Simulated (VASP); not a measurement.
# GaP (F-43m) in VASP: vibrations by perturbation theory with PBEsol

Aim: the vibrations by perturbation theory of GaP with PBEsol.

All numbers are computed with VASP 6.6.1; they aren't measurements. Logs are shortened: lines on timing, memory, paths and dates and some standing lists are left out, and cuts for length are marked.

## 1. The cell of the first run

The structure is cubic, space group F-43m (No. 216). The conventional cell has a = 5.438 Å, b = 5.438 Å, c = 5.438 Å, α = 90.00°, β = 90.00°, γ = 90.00°. Ga (site symmetry -43m) has 4 P at 2.35 Å within 3.1 Å. Within 3.1 Å of P (site symmetry -43m) lie 4 Ga at 2.35 Å.

## 2. Vibrations by perturbation theory, PBEsol

INCAR reads:

```
SYSTEM = GaP
PREC     = Accurate       ! precision mode
ENCUT    = 500            ! plane-wave cutoff, eV
EDIFF    = 1E-8           ! SCF threshold, eV
ISMEAR   = 0              ! smearing method
SIGMA    = 0.01           ! smearing width, eV
LREAL    = .FALSE.        ! projectors in reciprocal space
LASPH    = .TRUE.         ! aspherical terms in the spheres
NELM     = 120            ! most SCF steps
ALGO     = Normal         ! electronic algorithm
ISIF     = 2              ! what is computed and relaxed
LWAVE    = .FALSE.        ! write WAVECAR
LCHARG   = .TRUE.         ! write CHGCAR
GGA      = PS             ! functional
NBANDS   = 16             ! bands
IBRION   = 8              ! ionic algorithm
NSW      = 1              ! ionic steps
LEPSILON = .TRUE.         ! dielectric tensor by DFPT
GGA_COMPAT= .FALSE.
```

KPOINTS reads:

```
regular mesh
0
G
  6 6 6
  0 0 0
```

POSCAR reads:

```
GaP
1.0
    0.0000000000      2.7192244521      2.7192244521
    2.7192244521      0.0000000000      2.7192244521
    2.7192244521      2.7192244521      0.0000000000
Ga P
1 1
Direct
    0.0000000000      0.0000000000      0.0000000000
    0.2500000000      0.2500000000      0.2500000000
```

Potentials or basis: VASP PAW PBE potentials, release 64 (Ga_d, P).

Command:

```sh
$ cat potpaw_PBE.64/Ga_d/POTCAR potpaw_PBE.64/P/POTCAR > POTCAR
$ mpirun -np 1 vasp_std > vasp.out
```

OUTCAR:

```text
SYSTEM = GaP
   PREC = Accurate
   ENCUT = 500
   EDIFF = 1E-8
   ISMEAR = 0
   LREAL = .FALSE.
   LASPH = .TRUE.
   NELM = 120
   ISIF = 2
   GGA = PS
   IBRION = 8
   NSW = 1
   LEPSILON = .TRUE.

 ion  position               nearest neighbor table
   1  0.000  0.000  0.000-   2 2.35   2 2.35   2 2.35   2 2.35
   2  0.250  0.250  0.250-   1 2.35   1 2.35   1 2.35   1 2.35

  LATTYP: Found a face centered cubic cell.
 ALAT       =     5.4384489042

  Lattice vectors:

 A1 = (   0.0000000000,   2.7192244521,   2.7192244521)
 A2 = (   2.7192244521,   0.0000000000,   2.7192244521)
 A3 = (   2.7192244521,   2.7192244521,   0.0000000000)

Analysis of symmetry for initial positions (statically):
=====================================================================
 Subroutine PRICEL returns:
 Original cell was already a primitive cell.

 Routine SETGRP: Setting up the symmetry group for a
 face centered cubic supercell.

 Subroutine GETGRP returns: Found 24 space group operations
 (whereof 24 operations were pure point group operations)
 out of a pool of 48 trial point group operations.

The static configuration has the point symmetry T_d .

Analysis of symmetry for dynamics (positions and initial velocities):
=====================================================================
 Subroutine PRICEL returns:
 Original cell was already a primitive cell.

 Routine SETGRP: Setting up the symmetry group for a
 face centered cubic supercell.

 Subroutine GETGRP returns: Found 24 space group operations
 (whereof 24 operations were pure point group operations)
 out of a pool of 48 trial point group operations.

The dynamic configuration has the point symmetry T_d .

 Subroutine INISYM returns: Found 24 space group operations
 (whereof 24 operations are pure point group operations),
 and found     1 'primitive' translations

[... 525 lines left out ...]
     0.00000 -7.24136 -0.00583

 MACROSCOPIC STATIC DIELECTRIC TENSOR (including local field effects in DFT)
 ------------------------------------------------------
          13.370689     0.000000     0.000000
          -0.000000    13.370689    -0.000000
           0.000000    -0.000000    13.370689
 ------------------------------------------------------

 PIEZOELECTRIC TENSOR (including local field effects)  for field in x, y, z        (e  Angst)
          XX          YY          ZZ          XY          YZ          ZX
  --------------------------------------------------------------------------------
  x     0.00000    -0.00000    -0.00000     0.00000    -2.14887     0.00000
  y    -0.00000    -0.00000     0.00000     0.00000     0.00000    -2.14887
  z    -0.00000    -0.00000     0.00000    -2.14887     0.00000     0.00000

 PIEZOELECTRIC TENSOR (including local field effects)  for field in x, y, z        (C/m^2)
          XX          YY          ZZ          XY          YZ          ZX
  --------------------------------------------------------------------------------
  x     0.00000    -0.00000    -0.00000     0.00000    -0.85616     0.00000
  y    -0.00000    -0.00000     0.00000     0.00000     0.00000    -0.85616
  z    -0.00000    -0.00000     0.00000    -0.85616     0.00000     0.00000

 BORN EFFECTIVE CHARGES (including local field effects) (in |e|, cummulative output)
 ---------------------------------------------------------------------------------
 ion    1
    1     2.33366     0.00000     0.00000
    2     0.00000     2.33366     0.00000
    3     0.00000     0.00000     2.33366
 ion    2
    1    -2.33366    -0.00000    -0.00000
    2     0.00000    -2.33366     0.00000
    3     0.00000     0.00000    -2.33366

 INTERNAL STRAIN TENSOR FOR ION    2 for displacements in x,y,z  (eV/Angst):
          X           Y           Z          XY          YZ          ZX
  --------------------------------------------------------------------------------
  x    -0.00000    -0.00000    -0.00000     0.00000    -7.24136     0.00000
  y     0.00000    -0.00000     0.00000     0.00000     0.00000    -7.24136
  z    -0.00000    -0.00000    -0.00000    -7.24136     0.00000     0.00000

 SECOND DERIVATIVES (NOT SYMMETRIZED)
 ------------------------------------
               1X          1Y          1Z          2X          2Y          2Z
  1X   -10.039112    0.000000    0.000000   10.039112    0.000000    0.000000
  1Y     0.000000  -10.039112    0.000000    0.000000   10.039112    0.000000
  1Z     0.000000    0.000000  -10.039112    0.000000    0.000000   10.039112
  2X     9.995793    0.000000    0.000000   -9.995793    0.000000    0.000000
  2Y     0.000000    9.995793    0.000000    0.000000   -9.995793    0.000000
  2Z     0.000000    0.000000    9.995793    0.000000    0.000000   -9.995793

 Eigenvectors and eigenvalues of the dynamical matrix
 ----------------------------------------------------

   1 f  =   10.679980 THz    67.104291 2PiTHz  356.245775 cm-1    44.168827 meV
             X         Y         Z           dx          dy          dz
      0.000000  0.000000  0.000000     0.000000    0.000000   -0.555444
      1.359612  1.359612  1.359612     0.000000    0.000000    0.831554
[... 21 lines left out ...]
   6 f/i=    0.010666 THz     0.067015 2PiTHz    0.355771 cm-1     0.044110 meV
             X         Y         Z           dx          dy          dz
      0.000000  0.000000  0.000000     0.830605   -0.024430    0.031319
      1.359612  1.359612  1.359612     0.554810   -0.016318    0.020920

--------------------------------------------------------------------------------------------------------

 MACROSCOPIC STATIC DIELECTRIC TENSOR IONIC CONTRIBUTION
 ------------------------------------------------------
           2.446350     0.000000    -0.000000
           0.000000     2.446350     0.000000
          -0.000000     0.000000     2.446350
 ------------------------------------------------------

 ELASTIC MODULI CONTR FROM IONIC RELAXATION (kBar)
 Direction    XX          YY          ZZ          XY          YZ          ZX
 --------------------------------------------------------------------------------
 XX          -0.0000     -0.0000     -0.0000     -0.0000     -0.0000      0.0000
 YY          -0.0000     -0.0000     -0.0000     -0.0000     -0.0000     -0.0000
 ZZ          -0.0000     -0.0000     -0.0000     -0.0000     -0.0000      0.0000
 XY          -0.0000     -0.0000     -0.0000   -206.1831      0.0000     -0.0000
 YZ          -0.0000     -0.0000     -0.0000      0.0000   -206.1831     -0.0000
 ZX           0.0000     -0.0000      0.0000     -0.0000     -0.0000   -206.1831
 --------------------------------------------------------------------------------

 PIEZOELECTRIC TENSOR IONIC CONTR  for field in x, y, z        (C/m^2)
          XX          YY          ZZ          XY          YZ          ZX
  --------------------------------------------------------------------------------
  x     0.00000     0.00000     0.00000    -0.00000     0.66828     0.00000
  y    -0.00000     0.00000    -0.00000    -0.00000     0.00000     0.66828
  z     0.00000     0.00000     0.00000     0.66828    -0.00000     0.00000
```

OSZICAR:

```text
N       E                     dE             d eps       ncg     rms          rms(c)
DAV:   1     0.786527120774E+02    0.78653E+02   -0.89258E+03   536   0.161E+03
DAV:   2    -0.427548499903E+01   -0.82928E+02   -0.78893E+02   584   0.306E+02
DAV:   3    -0.101104116607E+02   -0.58349E+01   -0.58156E+01   656   0.640E+01
DAV:   4    -0.101960733035E+02   -0.85662E-01   -0.85650E-01   624   0.837E+00
[... 197 lines left out ...]
RMM:   7    -0.474577403256E-01    0.17908E-05   -0.16520E-06  3031   0.257E-03    0.166E-04
RMM:   8    -0.474557200030E-01    0.20203E-05   -0.93276E-08  2998   0.823E-04    0.169E-04
RMM:   9    -0.474552912482E-01    0.42875E-06    0.14162E-08  3072   0.259E-04    0.226E-05
RMM:  10    -0.474553393363E-01   -0.48088E-07   -0.64698E-10  3031   0.908E-05    0.521E-06
RMM:  11    -0.474553484725E-01   -0.91362E-08   -0.60563E-09  3065   0.360E-05    0.454E-06
 Linear response finished
```

Wall time 3.1 min (1 thread of Intel Xeon Platinum 8488C (Sapphire Rapids), shared host); peak memory 0.22 GiB.

Results:

| Property | Result |
| --- | --- |
| Electronic dielectric tensor (diagonal) | 13.37 |
| Born charges (mean of the diagonal) | Ga +2.33; P -2.33 e |
| Highest phonon frequency at Γ, LO-TO splitting left out | 356 cm⁻¹ |

Phonon frequencies in cm⁻¹ (negative: imaginary):
```
              q point        frequencies
(0.000, 0.000, 0.000)  0 0 0 356 356 356
```

Electronic dielectric tensor:
```
13.37  0.00  0.00
 0.00 13.37  0.00
 0.00  0.00 13.37
```

Born effective charge tensors (e):
atom 1, Ga
```
2.33 0.00 0.00
0.00 2.33 0.00
0.00 0.00 2.33
```
atom 2, P
```
-2.33  0.00  0.00
 0.00 -2.33  0.00
 0.00  0.00 -2.33
```
